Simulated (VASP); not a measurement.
# H11C20F in VASP: single point with PBE

Aim: the single point of H11C20F with PBE.

Everything below comes from runs of VASP 6.6.1. Logs are shortened: lines on timing, memory, paths and dates and some standing lists are left out, and cuts for length are marked.

## Step 1: The cell of the first run

The cell holds a slab with vacuum, 32 atoms: a = 5.049 Å, b = 5.049 Å, c = 17.136 Å, α = 90.00°, β = 90.00°, γ = 90.00°.

## Step 2: Single point, PBE

INCAR

```
ALGO = Normal
EDIFF = 1E-6
ENCUT = 520
GGA = PE
ISIF = 2
ISMEAR = 0
LASPH = True
LCHARG = False
LREAL = Auto
LWAVE = False
NBANDS = 71
NELM = 60
PREC = Accurate
SIGMA = 0.02
```

KPOINTS

```
k-points
0
Gamma
  2 2 1
```

POSCAR

```
H11C20F
1.0
    5.0487420000      0.0000000000      0.0000000000
    0.0000000000      5.0487420000      0.0000000000
    0.0000000000      0.0000000000     17.1355610000
H C F
11 20 1
Direct
    0.4277868000      0.0000000000      0.0583582000
    0.0722132000      0.0000000000      0.0583582000
    0.9277868000      0.0000000000      0.0583582000
    0.5722132000      0.0000000000      0.0583582000
    0.4277868000      0.5000000000      0.0583582000
    0.0722132000      0.5000000000      0.0583582000
    0.9277868000      0.5000000000      0.0583582000
    0.5722132000      0.5000000000      0.0583582000
    0.7500334264      0.0058385804      0.3593864055
    0.2499626582      0.4898265699      0.3595953767
    0.7500369257      0.4966636835      0.3591912294
    0.2500000000      0.0000000000      0.0953981000
    0.7500000000      0.0000000000      0.0953981000
    0.2500000000      0.5000000000      0.0953981000
    0.7500000000      0.5000000000      0.0953981000
    0.2500000000      0.2500000000      0.1474828000
    0.7500000000      0.2500000000      0.1474828000
    0.2500000000      0.7500000000      0.1474828000
    0.7500000000      0.7500000000      0.1474828000
    0.0002275212      0.2505197180      0.1958070413
    0.4997880235      0.2505004053      0.1958092790
   -0.0001185245      0.7498800774      0.2036124090
    0.5000704919      0.7498759999      0.2036106306
   -0.0009079652      0.0161610780      0.2525401500
    0.5008440404      0.0161697880      0.2525334036
   -0.0000976572      0.4839163647      0.2526172334
    0.5000796729      0.4839169971      0.2526258038
    0.2499891810      0.0909769655      0.2987213678
    0.7499661412      0.0894154533      0.3004634522
    0.2499833319      0.4125619847      0.2997603473
    0.7499924138      0.4124062627      0.3001040401
    1.2500342230      0.9854101163      0.3747958121
```

Potentials or basis: VASP PAW PBE potentials, release 64 (H, C, F).

Command:

```
cat potpaw_PBE.64/H/POTCAR potpaw_PBE.64/C/POTCAR potpaw_PBE.64/F/POTCAR > POTCAR
mpirun -np 1 vasp_std > vasp.out
```

OUTCAR:

```text
EDIFF = 1E-6
   ENCUT = 520
   GGA = PE
   ISIF = 2
   ISMEAR = 0
   LASPH = True
   LREAL = Auto
   NELM = 60
   PREC = Accurate

 ion  position               nearest neighbor table
   1  0.428  0.000  0.058-   4 0.73  12 1.10
   2  0.072  0.000  0.058-   3 0.73  12 1.10
   3  0.928  0.000  0.058-   2 0.73  13 1.10
   4  0.572  0.000  0.058-   1 0.73  13 1.10
   5  0.428  0.500  0.058-   8 0.73  14 1.10
   6  0.072  0.500  0.058-   7 0.73  14 1.10
   7  0.928  0.500  0.058-   6 0.73  15 1.10
   8  0.572  0.500  0.058-   5 0.73  15 1.10
   9  0.750  0.006  0.359-  29 1.09
  10  0.250  0.490  0.360-  30 1.10
  11  0.750  0.497  0.359-  31 1.10
  12  0.250  0.000  0.095-   1 1.10   2 1.10  16 1.55  18 1.55
  13  0.750  0.000  0.095-   3 1.10   4 1.10  17 1.55  19 1.55
  14  0.250  0.500  0.095-   5 1.10   6 1.10  16 1.55  18 1.55
  15  0.750  0.500  0.095-   7 1.10   8 1.10  17 1.55  19 1.55
  16  0.250  0.250  0.147-  20 1.51  21 1.51  12 1.55  14 1.55
  17  0.750  0.250  0.147-  21 1.51  20 1.51  13 1.55  15 1.55
[... 12 lines left out ...]
  30  0.250  0.413  0.300-  10 1.10  27 1.54  26 1.54  28 1.62
  31  0.750  0.412  0.300-  11 1.10  27 1.54  26 1.54  29 1.63
  32  0.250  0.985  0.375-  28 1.41

  LATTYP: Found a simple tetragonal cell.
 ALAT       =     5.0487420000
 C/A-ratio  =     3.3940258781

  Lattice vectors:

 A1 = (   5.0487420000,   0.0000000000,   0.0000000000)
 A2 = (   0.0000000000,   5.0487420000,   0.0000000000)
 A3 = (   0.0000000000,   0.0000000000,  17.1355610000)

Analysis of symmetry for initial positions (statically):
=====================================================================
 Subroutine PRICEL returns:
 Original cell was already a primitive cell.

 Routine SETGRP: Setting up the symmetry group for a
 simple tetragonal supercell.

 Subroutine GETGRP returns: Found  1 space group operations
 (whereof  1 operations were pure point group operations)
 out of a pool of 16 trial point group operations.

The static configuration has the point symmetry C_1 .

Analysis of symmetry for dynamics (positions and initial velocities):
=====================================================================
 Subroutine PRICEL returns:
 Original cell was already a primitive cell.

 Routine SETGRP: Setting up the symmetry group for a
 simple tetragonal supercell.

 Subroutine GETGRP returns: Found  1 space group operations
 (whereof  1 operations were pure point group operations)
 out of a pool of 16 trial point group operations.

The dynamic configuration has the point symmetry C_1 .

 Subroutine INISYM returns: Found  1 space group operations
 (whereof  1 operations are pure point group operations),
 and found     1 'primitive' translations

----------------------------------------------------------------------------------------

                                     Primitive cell

  volume of cell :     436.7820

  direct lattice vectors                    reciprocal lattice vectors
     5.048742000  0.000000000  0.000000000     0.198069143  0.000000000  0.000000000
     0.000000000  5.048742000  0.000000000     0.000000000  0.198069143  0.000000000
     0.000000000  0.000000000 17.135561000     0.000000000  0.000000000  0.058358171

  length of vectors
     5.048742000  5.048742000 17.135561000     0.198069143  0.198069143  0.058358171

  position of ions in fractional coordinates (direct lattice)
     0.427786800  0.000000000  0.058358200
     0.072213200  0.000000000  0.058358200
     0.927786800  0.000000000  0.058358200
     0.572213200  0.000000000  0.058358200
     0.427786800  0.500000000  0.058358200
     0.072213200  0.500000000  0.058358200
[... 24 lines left out ...]
     0.749992414  0.412406263  0.300104040
     0.250034223  0.985410116  0.374795812

  ion indices of the primitive-cell ions
   primitive index   ion index
                 1           1
                 2           2
                 3           3
                 4           4
                 5           5
                 6           6
[... 24 lines left out ...]
                31          31
                32          32

----------------------------------------------------------------------------------------

 KPOINTS: k-points

Automatic generation of k-mesh.
 Grid dimensions read from file:
 generate k-points for:    2    2    1

 Generating k-lattice:

  Cartesian coordinates                     Fractional coordinates (reciprocal lattice)
     0.099034571  0.000000000  0.000000000     0.500000000  0.000000000  0.000000000
     0.000000000  0.099034571  0.000000000     0.000000000  0.500000000  0.000000000
     0.000000000  0.000000000  0.058358171     0.000000000  0.000000000  1.000000000

  Length of vectors
     0.099034571  0.099034571  0.058358171

  Shift w.r.t. Gamma in fractional coordinates (k-lattice)
     0.000000000  0.000000000  0.000000000

 Subroutine IBZKPT returns following result:
 ===========================================

 Found      4 irreducible k-points:

 Following reciprocal coordinates:
            Coordinates               Weight
  0.000000  0.000000  0.000000      1.000000
  0.500000  0.000000  0.000000      1.000000
  0.000000  0.500000  0.000000      1.000000
  0.500000  0.500000  0.000000      1.000000
   k-points           NKPTS =      4   k-points in BZ     NKDIM =      4   number of bands    NBANDS=     71
   number of dos      NEDOS =    301   number of ions     NIONS =     32
   total plane-waves  NPLWV = 204800
   dimension x,y,z NGX =    40 NGY =   40 NGZ =  128
   dimension x,y,z NGXF=    80 NGYF=   80 NGZF=  256
   ions per type =              11  20   1
   NGX,Y,Z   is equivalent  to a cutoff of  13.17, 13.17, 12.42 a.u.
   NGXF,Y,Z  is equivalent  to a cutoff of  26.34, 26.34, 24.84 a.u.
 SYSTEM =  unknown system
   PREC   = accura    normal or accurate (medium, high low for compatibility)
   ISTART =      0    job   : 0-new  1-cont  2-samecut
   ICHARG =      2    charge: 1-file 2-atom 10-const
   ISPIN  =      1    spin polarized calculation?
   LNONCOLLINEAR =      F non collinear calculations
   LSORBIT =      F    spin-orbit coupling
   LASPH  =      T    aspherical Exc in radial PAW
   ENCUT  =  520.0 eV  38.22 Ry    6.18 a.u.   9.39  9.39 31.86*2*pi/ulx,y,z
   NELM   =     60;   NELMIN=  2; NELMDL= -5     # of ELM steps
   EDIFF  = 0.1E-05   stopping-criterion for ELM
   LREAL  =      T    real-space projection
   EDIFFG = 0.1E-04   stopping-criterion for IOM
   NSW    =      0    number of steps for IOM
   IBRION =     -1    ionic relax: 0-MD 1-quasi-New 2-CG
   NFREE  =      0    steps in history (QN), initial steepest desc. (CG)
   ISIF   =      2    stress and relaxation
   ISYM   =      2    0-nonsym 1-usesym 2-fastsym
   POTIM  = 0.5000    time-step for ionic-motion
   TEBEG  =    0.0;   TEEND  =   0.0 temperature during run
   PSTRESS=    0.0 pullay stress
   NELECT =      98.0000    total number of electrons
   NUPDOWN=      -1.0000    fix difference up-down
   EMIN   =  10.00;   EMAX   =-10.00  energy-range for DOS
   EFERMI =   0.00;   METHOD = LEGACY
   ISMEAR =     0;   SIGMA  =   0.02  broadening in eV -4-tet -1-fermi 0-gaus
   EFERMI_NEDOS =   21; number of points for ismear=-14 and -15
   IALGO  =     38    algorithm
   IMIX   =      4    mixing-type and parameters
     AMIX     =   0.40;   BMIX     =  1.00
     AMIX_MAG =   1.60;   BMIX_MAG =  1.00
  volume/ion in A,a.u.               =      13.65        92.11
  Fermi-wavevector in a.u.,A,eV,Ry     =   0.994784  1.879868 13.464250  0.989594
  Thomas-Fermi vector in A             =   2.126759
   LORBIT       =      0    0 simple, 1 ext, 2 COOP (PROOUT), +10 PAW based schemes
   GGA     = PE    functional components
   LHFCALC =     F    Hartree Fock is set to
   AEXX    =    0.0000 exact exchange contribution
   IVDW    =     0    specifies the selected vdW correction
   LEPSILON=     F    determine dielectric tensor
   LRPA    =     F    only Hartree local field effects (RPA)
 non-spin polarized calculation
 Gauss-broadening in eV      SIGMA  =   0.02
  energy-cutoff  :      520.00
  volume of cell :      436.78
 maximum number of plane-waves:     11780
 NGX is ok and might be reduce to    40
   NGX = 19   NGY = 19   NGZ = 63

 number of electron      98.0000007 magnetization

 Free energy of the ion-electron system (eV)
  ---------------------------------------------------
  ext. energy  EPLUGINS =         0.00000000
  ---------------------------------------------------
  free energy    TOTEN  =      -210.65099294 eV

  energy without entropy =     -210.65099294  energy(sigma->0) =     -210.65099294

 E-fermi :   0.8939     XC(G=0):  -5.2123

 val. band max:        0.7360485498   @ k =   0.0000   0.5000   0.0000
 cond. band min:       2.8131979048   @ k =   0.0000   0.0000   0.0000
 fundamental gap:      2.0771493551
 Fermi energy:         0.8939392029

 k-point     1 :       0.0000    0.0000    0.0000
  band No.  band energies     occupation
      1     -25.4698      2.00000
      2     -20.3962      2.00000
      3     -18.1567      2.00000
      4     -16.2348      2.00000
      5     -15.8512      2.00000
      6     -15.8010      2.00000
[... 53 lines left out ...]
     60       6.1160      0.00000
     61       6.3997      0.00000

 k-point     2 :       0.5000    0.0000    0.0000
  band No.  band energies     occupation
      1     -25.4661      2.00000
      2     -19.2744      2.00000
      3     -19.2596      2.00000
      4     -17.0583      2.00000
      5     -17.0370      2.00000
      6     -14.7579      2.00000
[... 53 lines left out ...]
     60       6.5194      0.00000
     61       6.5262      0.00000

 k-point     3 :       0.0000    0.5000    0.0000
  band No.  band energies     occupation
      1     -25.4667      2.00000
      2     -19.8133      2.00000
      3     -18.5976      2.00000
      4     -17.4402      2.00000
      5     -16.1560      2.00000
      6     -15.7263      2.00000
[... 53 lines left out ...]
     60       6.5507      0.00000
     61       6.5876      0.00000

 k-point     4 :       0.5000    0.5000    0.0000
  band No.  band energies     occupation
      1     -25.4634      2.00000
      2     -18.7138      2.00000
      3     -18.6776      2.00000
      4     -17.4691      2.00000
      5     -17.4683      2.00000
      6     -16.3481      2.00000
[... 53 lines left out ...]
     60       6.5260      0.00000
     61       6.6387      0.00000
 [bands above 61 left out]

------------------------ aborting loop because EDIFF is reached ----------------------------------------

  FORCE on cell =-STRESS in cart. coord.  units (eV):
  Direction    XX          YY          ZZ          XY          YZ          ZX
  --------------------------------------------------------------------------------------
  -------------------------------------------------------------------------------------
  Total       71.6458513     -5.7243577     -4.0753471     -0.0012255     -0.0875028      0.0020321
  in kB      262.8070106    -20.9977454    -14.9489436     -0.0044953     -0.3209726      0.0074542
  external PRESSURE =      75.6201072 kB  Pullay stress =       0.0000000 kB

 VOLUME and BASIS-vectors are now :
 -----------------------------------------------------------------------------
  energy-cutoff  :      520.00
  volume of cell :      436.78
      direct lattice vectors                 reciprocal lattice vectors
     5.048742000  0.000000000  0.000000000     0.198069143  0.000000000  0.000000000
     0.000000000  5.048742000  0.000000000     0.000000000  0.198069143  0.000000000
     0.000000000  0.000000000 17.135561000     0.000000000  0.000000000  0.058358171

 POSITION                                       TOTAL-FORCE (eV/Angst)
 -----------------------------------------------------------------------------------
      2.15979      0.00000      1.00000        -8.960363     -0.041539      0.074274
      0.36459      0.00000      1.00000         8.960516     -0.041643      0.074262
      4.68416      0.00000      1.00000        -8.959517     -0.043457      0.074557
      2.88896      0.00000      1.00000         8.959673     -0.043486      0.074558
      2.15979      2.52437      1.00000        -8.956714      0.042936      0.073069
      0.36459      2.52437      1.00000         8.956922      0.042897      0.073032
[... 24 lines left out ...]
      3.78652      2.08213      5.14245         0.000254      0.007760      0.006275
      1.26236      4.97508      6.42234        -0.001074     -0.111349      0.266863
 -----------------------------------------------------------------------------------
    total drift:                               -0.001931      0.004630     -0.015700

  FREE ENERGIE OF THE ION-ELECTRON SYSTEM (eV)
  ---------------------------------------------------
  free  energy   TOTEN  =      -210.6509929388 eV

  energy  without entropy=     -210.6509929388  energy(sigma->0) =     -210.65099294
```

Wall time 4.3 min (1 thread of Intel Xeon Platinum 8375C at 2.90GHz (Ice Lake), shared host); peak memory 0.51 GiB.

What came out:

- Free energy: -210.6510 eV
- Largest force: 8.961 eV/Å
- Band gap on the k mesh: 2.08 eV, indirect (least direct gap 2.11 eV)

Forces in eV/Å, atoms in the order of the input:
```
H   -8.960 -0.042  0.074
H    8.961 -0.042  0.074
H   -8.960 -0.043  0.075
H    8.960 -0.043  0.075
H   -8.957  0.043  0.073
H    8.957  0.043  0.073
H   -8.954  0.041  0.073
H    8.954  0.041  0.072
H   -0.002 -0.007  0.021
H    0.000  0.005  0.014
H   -0.001  0.006  0.017
C    0.000 -0.136  0.952
C    0.000 -0.136  0.953
C    0.000  0.134  0.958
C    0.000  0.127  0.974
C    0.001  0.018 -2.857
C    0.001 -0.048 -2.787
C   -0.002  0.018  0.540
C   -0.002  0.014  0.536
C   -0.006 -0.003 -0.001
C    0.000  0.003 -0.003
C    0.000 -0.004  0.014
C    0.004 -0.003  0.015
C    0.010 -0.029  0.000
C   -0.004 -0.033  0.004
C    0.000  0.035  0.008
C   -0.001  0.035  0.004
C   -0.003  0.084 -0.244
C    0.003  0.009  0.006
C    0.000  0.016  0.014
C    0.000  0.008  0.006
F   -0.001 -0.111  0.267
```

Caveat: the k points lie up to 0.62 Å⁻¹ apart.
